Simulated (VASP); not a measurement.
# Al2O3 (P1) in VASP: notebook, part 2 of 2

VASP 6.6.1.

## Step 4: Single point, PBE+D3(BJ)

The input, INCAR:

```
ALGO = Normal
EDIFF = 1E-7
ENCUT = 520
GGA = PE
ISIF = 2
ISMEAR = -1
IVDW = 12
LASPH = T
LCHARG = F
LREAL = Auto
LWAVE = F
NBANDS = 64
NELM = 80
PREC = Accurate
SIGMA = 0.3
```

The input, KPOINTS:

```
k-points
0
Gamma
  3 3 3
```

The input, POSCAR:

```
Al2O3
1.0
   -2.3752430000     -1.3713470000      8.6468560000
    2.3752430000     -1.3713470000      8.6468560000
    0.0000000000      2.7426940000      8.6468560000
Al O
8 12
Direct
    0.4909524105      0.5173497096      0.0333365981
    0.5973465452      0.6151973503      0.1586828255
    0.3525083011      0.3039658993     -0.0967100503
    0.2296906870      0.2618137161     -0.2388807906
    0.9637852268      1.0000762505      0.5496185668
    1.0710182647      1.1297911987      0.6263452851
    0.8553452342      0.8143810045      0.4212187244
    0.7218957100      0.7527978114      0.3046699837
    1.0661411453      0.7859592860     -0.1775727186
    0.7458843778      0.3730383153      0.5397726755
    0.3515086662      1.0899173259      0.2696236657
    0.8138165818      1.0761476359      0.0531582306
    1.0962333943      0.4532676009      0.4113851349
    0.4741191536      0.7747620773      0.6794959734
    0.5567019350      0.2011172643      0.4222975970
    0.2820029001      0.8702795522      0.0292336965
    0.8441237018      0.5564057715     -0.2278373411
    0.2810432827      0.5947796036      0.5693150922
    0.6357958008      0.9581207166     -0.1528378177
    0.9823393491      0.2730645507      0.1724561223
```

Potentials or basis: VASP PAW PBE potentials, release 64 (Al, O).

The run is started by

```
$ cat potpaw_PBE.64/Al/POTCAR potpaw_PBE.64/O/POTCAR > POTCAR
$ mpirun -np 1 vasp_std > vasp.out
```

OUTCAR:

```text
EDIFF = 1E-7
   ENCUT = 520
   GGA = PE
   ISIF = 2
   ISMEAR = -1
   IVDW = 12
   LASPH = T
   LREAL = Auto
   NELM = 80
   PREC = Accurate
 IVDW          = 12

 ion  position               nearest neighbor table
   1  0.491  0.517  0.033-  14 1.75  16 1.81  17 1.85  13 1.97  12 2.02  15 2.06   7 2.63   7 2.72
                             2 2.85   7 2.99   6 3.26   4 3.26   4 3.30   6 3.30   4 3.32
   2  0.597  0.615  0.159-  19 1.67  20 1.80  18 1.85  16 2.14  17 2.28  15 2.31   4 2.83   1 2.85
                             4 2.95   5 2.97   5 2.99   4 3.00   3 3.05   5 3.06   3 3.25   3 3.28
   3  0.353  0.304  0.903-  18 1.79  19 1.81  20 1.90  11 1.91  10 2.00   9 2.13   5 2.61   4 2.67
                             5 2.76   5 2.96   2 3.05   8 3.20   2 3.25   2 3.28   8 3.36
   4  0.230  0.262  0.761-  15 1.71  16 1.71  17 1.76  18 2.08  20 2.19  19 2.35   3 2.67   2 2.83
                             7 2.86   2 2.95   2 3.00   7 3.14   7 3.26   1 3.26   1 3.30   1 3.32
   5  0.964  0.000  0.550-  19 1.61  20 1.72   9 1.82  18 1.82  10 1.90  11 2.33   3 2.61   6 2.72
                             3 2.76   3 2.96   2 2.97   2 2.99   2 3.06
   6  0.071  0.130  0.626-  13 1.73  11 1.82   9 1.85  12 1.95  10 1.99  14 2.00   8 2.66   5 2.72
                             8 2.78   8 2.89   1 3.26   1 3.30   7 3.35
   7  0.855  0.814  0.421-  17 1.62  15 1.81  13 1.82  12 1.97  14 2.07  16 2.10   1 2.63   8 2.70
                             1 2.72   4 2.86   1 2.99   4 3.14   4 3.26   6 3.35
   8  0.722  0.753  0.305-  11 1.78  10 1.81  14 1.96  12 1.97   9 2.18  13 2.25   6 2.66   7 2.70
                             6 2.78   6 2.89   3 3.20   3 3.36
   9  0.066  0.786  0.822-   5 1.82   6 1.85   3 2.13   8 2.18
  10  0.746  0.373  0.540-   8 1.81   5 1.90   6 1.99   3 2.00
  11  0.352  0.090  0.270-   8 1.78   6 1.82   3 1.91   5 2.33
  12  0.814  0.076  0.053-   6 1.95   7 1.97   8 1.97   1 2.02
  13  0.096  0.453  0.411-   6 1.73   7 1.82   1 1.97   8 2.25
  14  0.474  0.775  0.679-   1 1.75   8 1.96   6 2.00   7 2.07
  15  0.557  0.201  0.422-   4 1.71   7 1.81   1 2.06   2 2.31
  16  0.282  0.870  0.029-   4 1.71   1 1.81   7 2.10   2 2.14
  17  0.844  0.556  0.772-   7 1.62   4 1.76   1 1.85   2 2.28
  18  0.281  0.595  0.569-   3 1.79   5 1.82   2 1.85   4 2.08
  19  0.636  0.958  0.847-   5 1.61   2 1.67   3 1.81   4 2.35
  20  0.982  0.273  0.172-   5 1.72   2 1.80   3 1.90   4 2.19

  LATTYP: Found a trigonal (rhomboedric) cell.
 ALAT       =     9.0714106173
 COS(alpha) =     0.8628813787

  Lattice vectors:

 A1 = (  -2.3752430000,  -1.3713470000,   8.6468560000)
 A2 = (   2.3752430000,  -1.3713470000,   8.6468560000)
 A3 = (   0.0000000000,   2.7426940000,   8.6468560000)

Analysis of symmetry for initial positions (statically):
=====================================================================
 Subroutine PRICEL returns:
 Original cell was already a primitive cell.

 Routine SETGRP: Setting up the symmetry group for a
 trigonal (rhombohedral) supercell.

 Subroutine GETGRP returns: Found  1 space group operations
 (whereof  1 operations were pure point group operations)
 out of a pool of 12 trial point group operations.

The static configuration has the point symmetry C_1 .

Analysis of symmetry for dynamics (positions and initial velocities):
=====================================================================
 Subroutine PRICEL returns:
 Original cell was already a primitive cell.

 Routine SETGRP: Setting up the symmetry group for a
 trigonal (rhombohedral) supercell.

 Subroutine GETGRP returns: Found  1 space group operations
 (whereof  1 operations were pure point group operations)
[... 110 lines left out ...]
   number of dos      NEDOS =    301   number of ions     NIONS =     20
   total plane-waves  NPLWV = 343000
   dimension x,y,z NGX =    70 NGY =   70 NGZ =   70
   dimension x,y,z NGXF=   140 NGYF=  140 NGZF=  140
   ions per type =               8  12
   NGX,Y,Z   is equivalent  to a cutoff of  12.83, 12.83, 12.83 a.u.
   NGXF,Y,Z  is equivalent  to a cutoff of  25.66, 25.66, 25.66 a.u.
 SYSTEM =  unknown system
   PREC   = accura    normal or accurate (medium, high low for compatibility)
   ISTART =      0    job   : 0-new  1-cont  2-samecut
   ICHARG =      2    charge: 1-file 2-atom 10-const
   ISPIN  =      1    spin polarized calculation?
   LNONCOLLINEAR =      F non collinear calculations
   LSORBIT =      F    spin-orbit coupling
   LASPH  =      T    aspherical Exc in radial PAW
   ENCUT  =  520.0 eV  38.22 Ry    6.18 a.u.  16.87 16.87 16.87*2*pi/ulx,y,z
   NELM   =     80;   NELMIN=  2; NELMDL= -5     # of ELM steps
   EDIFF  = 0.1E-06   stopping-criterion for ELM
   LREAL  =      T    real-space projection
   EDIFFG = 0.1E-05   stopping-criterion for IOM
   NSW    =      0    number of steps for IOM
   IBRION =     -1    ionic relax: 0-MD 1-quasi-New 2-CG
   NFREE  =      0    steps in history (QN), initial steepest desc. (CG)
   ISIF   =      2    stress and relaxation
   ISYM   =      2    0-nonsym 1-usesym 2-fastsym
   POTIM  = 0.5000    time-step for ionic-motion
   TEBEG  =    0.0;   TEEND  =   0.0 temperature during run
   PSTRESS=    0.0 pullay stress
   NELECT =      96.0000    total number of electrons
   NUPDOWN=      -1.0000    fix difference up-down
   EMIN   =  10.00;   EMAX   =-10.00  energy-range for DOS
   EFERMI =   0.00;   METHOD = LEGACY
   ISMEAR =    -1;   SIGMA  =   0.30  broadening in eV -4-tet -1-fermi 0-gaus
   EFERMI_NEDOS =   21; number of points for ismear=-14 and -15
   IALGO  =     38    algorithm
   IMIX   =      4    mixing-type and parameters
     AMIX     =   0.40;   BMIX     =  1.00
     AMIX_MAG =   1.60;   BMIX_MAG =  1.00
  volume/ion in A,a.u.               =       8.45        57.02
  Fermi-wavevector in a.u.,A,eV,Ry     =   1.355846  2.562177 25.011830  1.838318
  Thomas-Fermi vector in A             =   2.482899
   LORBIT       =      0    0 simple, 1 ext, 2 COOP (PROOUT), +10 PAW based schemes
   GGA     = PE    functional components
   LHFCALC =     F    Hartree Fock is set to
   AEXX    =    0.0000 exact exchange contribution
   IVDW    =    12    specifies the selected vdW correction
   LEPSILON=     F    determine dielectric tensor
   LRPA    =     F    only Hartree local field effects (RPA)
 non-spin polarized calculation
  energy-cutoff  :      520.00
  volume of cell :      168.99
 maximum number of plane-waves:      4567
 NGX is ok and might be reduce to    70
   NGX = 33   NGY = 33   NGZ = 33

 number of electron      96.0000001 magnetization

 Free energy of the ion-electron system (eV)
  ---------------------------------------------------
  ext. energy  EPLUGINS =         0.00000000
  ---------------------------------------------------
  free energy    TOTEN  =      -142.60803742 eV

  energy without entropy =     -142.60590748  energy(sigma->0) =     -142.60697245

 E-fermi :   9.9182     XC(G=0): -11.7052

 val. band max:        7.4657223742   @ k =   0.0000   0.0000   0.0000
 cond. band min:      11.6456808396   @ k =   0.0000   0.0000   0.0000
 fundamental gap:      4.1799584653
 Fermi energy:         9.9181710571

 k-point     1 :       0.0000    0.0000    0.0000
  band No.  band energies     occupation
      1     -13.9654      2.00000
      2     -12.5870      2.00000
      3     -12.1799      2.00000
      4     -11.7359      2.00000
      5     -11.5469      2.00000
      6     -10.7782      2.00000
[... 871 lines left out ...]
     59      17.1322      0.00000
     60      17.4556      0.00000
 [bands above 60 left out]

------------------------ aborting loop because EDIFF is reached ----------------------------------------

 Edisp (eV)   -4.76472

 E8    (eV) :    -1.7993

  FORCE on cell =-STRESS in cart. coord.  units (eV):
  Direction    XX          YY          ZZ          XY          YZ          ZX
  --------------------------------------------------------------------------------------
  -------------------------------------------------------------------------------------
  Total      19.65469    23.96479    13.98259     3.28485    -0.02063    -1.32829
  in kB     186.34250   227.20580   132.56638    31.14309    -0.19559   -12.59330
  external pressure =      182.04 kB  Pullay stress =        0.00 kB

 VOLUME and BASIS-vectors are now :
 -----------------------------------------------------------------------------
  energy-cutoff  :      520.00
  volume of cell :      168.99
      direct lattice vectors                 reciprocal lattice vectors
    -2.375243000 -1.371347000  8.646856000    -0.210504778 -0.121535007  0.038549657
     2.375243000 -1.371347000  8.646856000     0.210504778 -0.121535007  0.038549657
     0.000000000  2.742694000  8.646856000     0.000000000  0.243070013  0.038549657

 POSITION                                       TOTAL-FORCE (eV/Angst)
 -----------------------------------------------------------------------------------
      0.06270     -1.29130      9.00690        -1.887643      2.165123     -1.985142
      0.04240     -1.22760     11.85680        -0.959842      2.024117     -3.407161
     -0.11530      1.57719     13.48706         1.903991     -0.198528      5.381760
      0.07630      1.41349     10.83126         0.603402      0.819265      0.255960
     -2.28904      0.18565     13.08684        -2.950818     -2.359234      4.660721
      0.13960      1.44249      7.15229        -2.180199      2.446758      0.745446
[... 12 lines left out ...]
      0.76560      0.13769     21.10766         3.780310      2.435241     -1.421295
     -1.68470     -1.24860     12.34650        -0.425705     -2.308018     -1.166374
 -----------------------------------------------------------------------------------
    total drift:                                0.004783      0.000742      0.000929

  FREE ENERGIE OF THE ION-ELECTRON SYSTEM (eV)
  ---------------------------------------------------
  free  energy   TOTEN  =      -147.3727559548 eV

  energy  without entropy=     -147.3706260236  energy(sigma->0) =     -147.37169099
```

Wall time 29 min (1 thread of Intel Xeon Platinum 8488C (Sapphire Rapids), shared host); peak memory 0.67 GiB.

Results:

* Free energy: -147.3728 eV
* Pressure: 18.2 GPa
* Largest force: 6.788 eV/Å
* Band gap on the k mesh: 4.18 eV
* Dispersion energy per atom: -0.238 eV

Forces in eV/Å, atoms in the order of the input:
```
Al  -1.888  2.165 -1.985
Al  -0.960  2.024 -3.407
Al   1.904 -0.199  5.382
Al   0.603  0.819  0.256
Al  -2.951 -2.359  4.661
Al  -2.180  2.447  0.745
Al   3.005 -4.853 -3.674
Al   0.316 -1.219  1.332
O   -0.521  4.256  0.701
O    0.812  0.939  1.081
O   -0.200 -2.663 -3.404
O    0.612 -0.137 -0.676
O    0.510 -3.258 -0.836
O   -0.129 -1.386 -0.932
O    1.046 -2.909  1.342
O    0.072  4.837  1.296
O   -2.621  3.445  4.753
O   -0.786 -2.077 -4.046
O    3.780  2.435 -1.421
O   -0.426 -2.308 -1.166
```

Caveat: the k points lie up to 0.52 Å⁻¹ apart; so wide a smearing shifts energies and pressures; forces of over 1 eV/Å act on the atoms, so gaps and moduli don't describe the material at rest.

## Step 5: The runs side by side

```tsv
cell	gap on the mesh (eV)	pressure (GPa)	largest force (eV/Å)
as given, atomic positions A	4.97	16.2	7.78
as given, atomic positions B	4.79	14.9	5.37
as given, atomic positions C	4.18	18.2	6.79
```

Alike in all rows: task single point; level PBE+D3(BJ); potentials or basis VASP PAW PBE potentials, release 64 (Al, O); no spin polarisation; k mesh 3 × 3 × 3; cutoff (eV) 520; smearing fermi-dirac 0.3 eV.

Caveats: all runs use coarse meshes; so wide a smearing shifts energies and pressures; forces of over 1 eV/Å act on the atoms, so gaps and moduli don't describe the material at rest.

Total energies depend on the potentials used, so only differences within one code and one set of settings carry meaning.
